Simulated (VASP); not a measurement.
# PbO (I-4m2) in VASP: single point with r2SCAN

Aim: the single point of PbO with r2SCAN.

Everything below comes from runs of VASP 6.6.1. Logs are shortened: lines on timing, memory, paths and dates and some standing lists are left out, and cuts for length are marked.

## (1) The cell of the first run

Symmetry: I-4m2, No. 119, tetragonal system. Conventional cell: a = 3.958 Å, b = 3.958 Å, c = 5.496 Å, α = 90.00°, β = 90.00°, γ = 90.00°. Pb (site symmetry -4m2) has 4 O at 2.41 Å within 3.2 Å. Within 3.2 Å of O (site symmetry -4m2) lie 4 Pb at 2.41 Å.

## (2) Single point, r2SCAN (uniaxial z strain -1.8%)

File POSCAR:

```
PbO
1.0
    0.0000000000      2.7987768025      2.7481189424
    2.7987768025      0.0000000000      2.7481189424
    2.7987768025      2.7987768025      0.0000000000
Pb O
1 1
Direct
    0.0000000000      0.0000000000      0.0000000000
    0.2500000000      0.2500000000      0.2500000000
```

File INCAR.step1:

```
PREC = Accurate ; ENCUT = 660
ISMEAR = 0 ; SIGMA = 0.01
LREAL = F ; LASPH = T
NELM = 120 ; NBANDS = 17
GGA = PE ; ALGO = Normal
EDIFF = 1E-5 ; LWAVE = T
LCHARG = F ; GGA_COMPAT = F
```

File INCAR.step2:

```
PREC = Accurate ; ENCUT = 660
EDIFF = 1E-6 ; ISMEAR = 0
SIGMA = 0.01 ; LREAL = F
LASPH = T ; NELM = 120
ALGO = Normal ; ISIF = 2
LWAVE = F ; LCHARG = T
METAGGA = R2SCAN ; LMIXTAU = T
LELF = T ; LVHAR = T
NBANDS = 17 ; ISTART = 1
GGA_COMPAT = F
```

File KPOINTS:

```
Automatic mesh
0
Gamma
  8 8 8
```

Potentials or basis: VASP PAW PBE potentials, release 64 (Pb_d, O).

Run with:

```
$ cat potpaw_PBE.64/Pb_d/POTCAR potpaw_PBE.64/O/POTCAR > POTCAR
$ cp INCAR.step1 INCAR
$ mpirun -np 1 vasp_std > vasp.out
$ cp INCAR.step2 INCAR
$ mpirun -np 1 vasp_std > vasp.out
```

OUTCAR:

```text
PREC = Accurate
   ENCUT = 660
   EDIFF = 1E-6
   ISMEAR = 0
   LREAL = F
   LASPH = T
   NELM = 120
   ISIF = 2
   METAGGA = R2SCAN
   ISTART = 1

 ion  position               nearest neighbor table
   1  0.000  0.000  0.000-   2 2.41   2 2.41   2 2.41   2 2.41
   2  0.250  0.250  0.250-   1 2.41   1 2.41   1 2.41   1 2.41

  LATTYP: Found a body centered tetragonal cell.
 ALAT       =     3.9580681122
 C/A-ratio  =     1.3886162969

  Lattice vectors:

 A1 = (   0.0000000000,  -2.7987768025,  -2.7481189424)
 A2 = (   0.0000000000,   2.7987768025,  -2.7481189424)
 A3 = (   2.7987768025,   0.0000000000,   2.7481189424)

Analysis of symmetry for initial positions (statically):
=====================================================================
 Subroutine PRICEL returns:
 Original cell was already a primitive cell.

 Routine SETGRP: Setting up the symmetry group for a
 body centered tetragonal supercell.

 Subroutine GETGRP returns: Found  8 space group operations
 (whereof  8 operations were pure point group operations)
 out of a pool of 16 trial point group operations.

The static configuration has the point symmetry D_2d.

Analysis of symmetry for dynamics (positions and initial velocities):
=====================================================================
 Subroutine PRICEL returns:
 Original cell was already a primitive cell.

 Routine SETGRP: Setting up the symmetry group for a
 body centered tetragonal supercell.

 Subroutine GETGRP returns: Found  8 space group operations
 (whereof  8 operations were pure point group operations)
 out of a pool of 16 trial point group operations.

The dynamic configuration has the point symmetry D_2d.

 Subroutine INISYM returns: Found  8 space group operations
 (whereof  8 operations are pure point group operations),
 and found     1 'primitive' translations

----------------------------------------------------------------------------------------

                                     Primitive cell

  volume of cell :      43.0529

  direct lattice vectors                    reciprocal lattice vectors
[... 69 lines left out ...]
   k-points           NKPTS =     59   k-points in BZ     NKDIM =     59   number of bands    NBANDS=     17
   number of dos      NEDOS =    301   number of ions     NIONS =      2
   total plane-waves  NPLWV =  46656
   dimension x,y,z NGX =    36 NGY =   36 NGZ =   36
   dimension x,y,z NGXF=    72 NGYF=   72 NGZF=   72
   ions per type =               1   1
   NGX,Y,Z   is equivalent  to a cutoff of  15.26, 15.26, 15.12 a.u.
   NGXF,Y,Z  is equivalent  to a cutoff of  30.52, 30.52, 30.24 a.u.
 SYSTEM =  unknown system
   PREC   = accura    normal or accurate (medium, high low for compatibility)
   ISTART =      1    job   : 0-new  1-cont  2-samecut
   ICHARG =      0    charge: 1-file 2-atom 10-const
   ISPIN  =      1    spin polarized calculation?
   LNONCOLLINEAR =      F non collinear calculations
   LSORBIT =      F    spin-orbit coupling
   LASPH  =      T    aspherical Exc in radial PAW
   ENCUT  =  660.0 eV  48.51 Ry    6.96 a.u.   8.22  8.22  8.29*2*pi/ulx,y,z
   NELM   =    120;   NELMIN=  2; NELMDL=  0     # of ELM steps
   EDIFF  = 0.1E-05   stopping-criterion for ELM
   LREAL  =      F    real-space projection
[... 7 lines left out ...]
   TEBEG  =    0.0;   TEEND  =   0.0 temperature during run
   PSTRESS=    0.0 pullay stress
   NELECT =      20.0000    total number of electrons
   NUPDOWN=      -1.0000    fix difference up-down
   EMIN   =  10.00;   EMAX   =-10.00  energy-range for DOS
   EFERMI =   0.00;   METHOD = LEGACY
   ISMEAR =     0;   SIGMA  =   0.01  broadening in eV -4-tet -1-fermi 0-gaus
   EFERMI_NEDOS =   21; number of points for ismear=-14 and -15
   IALGO  =     38    algorithm
   IMIX   =      4    mixing-type and parameters
     AMIX     =   0.40;   BMIX     =  1.00
     AMIX_MAG =   1.60;   BMIX_MAG =  1.00
  volume/ion in A,a.u.               =      21.53       145.27
  Fermi-wavevector in a.u.,A,eV,Ry     =   1.267897  2.395979 21.872237  1.607564
  Thomas-Fermi vector in A             =   2.401021
   LORBIT       =      0    0 simple, 1 ext, 2 COOP (PROOUT), +10 PAW based schemes
   METAGGA = R2SCAN    functional components
   LHFCALC =     F    Hartree Fock is set to
   AEXX    =    0.0000 exact exchange contribution
   IVDW    =     0    specifies the selected vdW correction
   LEPSILON=     F    determine dielectric tensor
   LRPA    =     F    only Hartree local field effects (RPA)
 non-spin polarized calculation
 Gauss-broadening in eV      SIGMA  =   0.01
  energy-cutoff  :      660.00
  volume of cell :       43.05
 maximum number of plane-waves:      1675
 NGX is ok and might be reduce to    36

 number of electron      20.0000000 magnetization

 Free energy of the ion-electron system (eV)
  ---------------------------------------------------
  ext. energy  EPLUGINS =         0.00000000
  ---------------------------------------------------
  free energy    TOTEN  =       -64.16490114 eV

  energy without entropy =      -64.16490114  energy(sigma->0) =      -64.16490114

 E-fermi :   4.8346     XC(G=0): -10.0304

 val. band max:        4.7379214469   @ k =  -0.2500   0.2500   0.5000
 cond. band min:       5.2711354485   @ k =   0.5000   0.5000   0.0000
 fundamental gap:      0.5332140016
 Fermi energy:         4.8345864591

 k-point     1 :       0.0000    0.0000    0.0000
  band No.  band energies     occupation
      1     -14.1874      2.00000
      2     -12.3005      2.00000
      3     -12.3005      2.00000
      4     -12.2855      2.00000
      5     -12.1850      2.00000
      6     -12.1848      2.00000
[... 457 lines left out ...]
      4     -12.1831      2.00000
      5     -12.1515      2.00000
      6     -11.7886      2.00000
[... 9 lines left out ...]
     16      18.0138      0.00000
     17      19.1330      0.00000

 [... further k-points ...]
[... 5 lines left out ...]
  --------------------------------------------------------------------------------------
  -------------------------------------------------------------------------------------
  Total        0.4209122      0.4209122      0.4403725      0.0000000      0.0000000      0.0000000
  in kB       15.6639045     15.6639045     16.3881043      0.0000000      0.0000000      0.0000000
  external PRESSURE =      15.9053045 kB  Pullay stress =       0.0000000 kB

 VOLUME and BASIS-vectors are now :
 -----------------------------------------------------------------------------
  energy-cutoff  :      660.00
  volume of cell :       43.05
      direct lattice vectors                 reciprocal lattice vectors
     0.000000000  2.798776802  2.748118942    -0.178649473  0.178649473  0.181942634
     2.798776802  0.000000000  2.748118942     0.178649473 -0.178649473  0.181942634
     2.798776802  2.798776802  0.000000000     0.178649473  0.178649473 -0.181942634

 POSITION                                       TOTAL-FORCE (eV/Angst)
 -----------------------------------------------------------------------------------
      0.00000      0.00000      0.00000         0.000000      0.000000     -0.000000
      1.39939      1.39939      1.37406        -0.000000     -0.000000      0.000000
 -----------------------------------------------------------------------------------
    total drift:                                0.000000      0.000000     -0.000000

  FREE ENERGIE OF THE ION-ELECTRON SYSTEM (eV)
  ---------------------------------------------------
  free  energy   TOTEN  =       -64.1649011372 eV

  energy  without entropy=      -64.1649011372  energy(sigma->0) =      -64.16490114
```

OUTCAR.step1:

```text
PREC = Accurate
   ENCUT = 660
   ISMEAR = 0
   LREAL = F
   LASPH = T
[... 702 lines left out ...]
 -----------------------------------------------------------------------------------
      0.00000      0.00000      0.00000        -0.000000      0.000000     -0.000000
      1.39939      1.39939      1.37406         0.000000     -0.000000      0.000000
 -----------------------------------------------------------------------------------
    total drift:                                0.000000      0.000000     -0.000000

  FREE ENERGIE OF THE ION-ELECTRON SYSTEM (eV)
  ---------------------------------------------------
  free  energy   TOTEN  =       -10.3299381421 eV

  energy  without entropy=      -10.3299381421  energy(sigma->0) =      -10.32993814
```

OSZICAR.step1:

```text
N       E                     dE             d eps       ncg     rms          rms(c)
DAV:   1     0.193172737699E+03    0.19317E+03   -0.11648E+04  2022   0.158E+03
DAV:   2     0.382423908008E+01   -0.18935E+03   -0.17880E+03  2175   0.386E+02
DAV:   3    -0.124548467773E+02   -0.16279E+02   -0.16145E+02  2405   0.117E+02
DAV:   4    -0.128407056548E+02   -0.38586E+00   -0.38558E+00  2579   0.191E+01
DAV:   5    -0.128527216755E+02   -0.12016E-01   -0.12015E-01  2628   0.330E+00    0.907E+00
DAV:   6    -0.106248750242E+02    0.22278E+01   -0.16229E+01  3037   0.306E+01    0.511E+00
DAV:   7    -0.103543334150E+02    0.27054E+00   -0.22709E+00  2452   0.121E+01    0.158E+00
DAV:   8    -0.104282160212E+02   -0.73883E-01   -0.71730E-01  2058   0.787E+00    0.212E+00
DAV:   9    -0.103295975536E+02    0.98618E-01   -0.15335E-01  2179   0.415E+00    0.334E-01
DAV:  10    -0.103298283233E+02   -0.23077E-03   -0.87690E-03  2355   0.721E-01    0.921E-02
DAV:  11    -0.103299405935E+02   -0.11227E-03   -0.42969E-04  2273   0.177E-01    0.405E-02
DAV:  12    -0.103299384030E+02    0.21905E-05   -0.20198E-04  2617   0.103E-01    0.177E-02
DAV:  13    -0.103299381421E+02    0.26084E-06   -0.42559E-05  2226   0.678E-02
   1 F= -.10329938E+02 E0= -.10329938E+02  d E =-.392953E-23
```

It took 4.9 min on 1 thread of Intel Xeon (Emerald Rapids), shared host; peak memory 0.25 GiB.

What came out:

| Quantity | Value |
| --- | --- |
| Free energy | -64.1649 eV |
| Pressure | 1.6 GPa |
| Band gap on the k mesh | 0.53 eV (least direct gap 0.72 eV) |

Levels at points of the mesh, in eV from the valence-band top:
```
           k point  band 6  band 7  band 8  band 9  band 10  band 11  band 12  band 13  band 14  band 15
(0.00, 0.00, 0.00)  -16.92   -7.03   -2.54   -2.54    -2.49     5.61     5.67     5.67     8.53    12.52
(0.50, 0.00, 0.00)  -16.38   -8.17   -3.04   -2.98    -2.30     2.57     5.78     5.92     9.07    12.44
(0.50, 0.50, 0.00)  -16.25   -8.08   -3.86   -3.86    -0.25     0.53     6.24     6.24     6.59    11.59
(0.50, 0.00, 0.50)  -16.28   -8.19   -3.79   -3.79    -0.18     0.55     6.20     6.42     6.58    11.66
```

Caveat: the cell differs from its parent crystal (uniaxial z strain -1.8%); the structure was generated, so it needn't be the stable form of PbO; the PAW data sets were made with another functional, which shifts forces and pressure a little; spin-orbit coupling is left out, which moves the levels of the heavy elements. A k mesh can miss the band edges.
